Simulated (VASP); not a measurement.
Input of a VASP 6.6.1 run:

Contents of INCAR:

```
PREC = Accurate ; ENCUT = 500
EDIFF = 1E-6 ; ISMEAR = 0
SIGMA = 0.01 ; LREAL = F
LASPH = T ; NELM = 120
ALGO = Normal ; ISIF = 2
LWAVE = F ; LCHARG = T
LELF = T ; LVHAR = T
NBANDS = 17 ; GGA_COMPAT = F
```

KPOINTS

```
regular mesh
0
Gamma
  10 10 10
```

File POSCAR:

```
PbS
1.0
    0.0000000000      2.9230646795      2.9230646795
    2.9230646795      0.0000000000      2.9230646795
    2.9230646795      2.9230646795      0.0000000000
Pb S
1 1
Direct
    0.0000000000      0.0000000000      0.0000000000
    0.5000000000      0.5000000000      0.5000000000
```

Potentials or basis: VASP PAW LDA potentials, release 64 (Pb_d, S).

The run is started by

```bash
$ cat potpaw_LDA.64/Pb_d/POTCAR potpaw_LDA.64/S/POTCAR > POTCAR
$ mpirun -np 1 vasp_std > vasp.out
```

**Question.** Predict the band gap on the k mesh.

**Answer.** 0.04 eV.

**Question.** Estimate the pressure.

**Answer.** 0.1 GPa.

Caveat: spin-orbit coupling is left out, which moves the levels of the heavy elements. A k mesh can miss the band edges.

Run time: the LDA single point behind this (2 atoms in its input) took 87 s (wall time) on one MPI rank of Intel Xeon 8481C. The host was shared with other jobs.
